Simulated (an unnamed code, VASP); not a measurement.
## One calculation of SiC, two programs

```
Si C
1.0
     3.14233    0.00000    0.00000
    -1.57117    2.72134    0.00000
     0.00000    0.00000    4.74492
Si C
2 2
Cartesian
  0.0000 1.8142 0.0218
  1.5712 0.9071 2.3943
  0.0000 1.8142 1.8049
  1.5712 0.9071 4.1774
```

Alike in both runs: task single point; functional LDA; k mesh 12 × 12 × 6; occupations gaussian, width 0.05 eV; no spin polarisation.

```csv
,VASP,unnamed code
version,VASP 6.6.1,unnamed code
potentials or method,"VASP PAW LDA potentials, release 64 (Si, C), cutoff 520 eV","scalar-relativistic, plane waves, PAW"
valence electrons in the cell,16,16
```

VASP gave:

- gap on the k mesh at the Fermi level (eV): 1.96
- least direct gap on the mesh (eV): 3.10
- pressure (GPa): 2.3
- traceless stress, the component that is largest in VASP (GPa): 34.19
- rms of the force components (eV/Å): 0.727

Which values does the unnamed code return?

gap on the k mesh at the Fermi level (eV): 1.98; least direct gap on the mesh (eV): 3.11; pressure (GPa): 1.9; traceless stress, the component that is largest in VASP (GPa): 34.04; rms of the force components (eV/Å): 0.726.

LDA's correlation is that of Perdew and Zunger in VASP and of Perdew and Wang (1992) in the unnamed code. Atom by atom the forces differ by 0.001 eV/Å (rms over components).

Cost of the runs:

|  | VASP | unnamed code |
| --- | --- | --- |
| wall time | not given | 9.7 s |
| run on | 1 core | 1 thread |
| processor | Intel Xeon 6975P-C | Arm Neoverse N1 |
| launch command | `mpirun -np 1 vasp_std > vasp.out` | `dft run input.yaml --threads 1 --pin off --max-ram 2048MiB --backend cpu --events-out ev --progress --plain --runs-dir out` |

Each run was timed once on a host shared with other jobs, which can slow it. A time includes anything else that the run computed. The unnamed code was a development build.
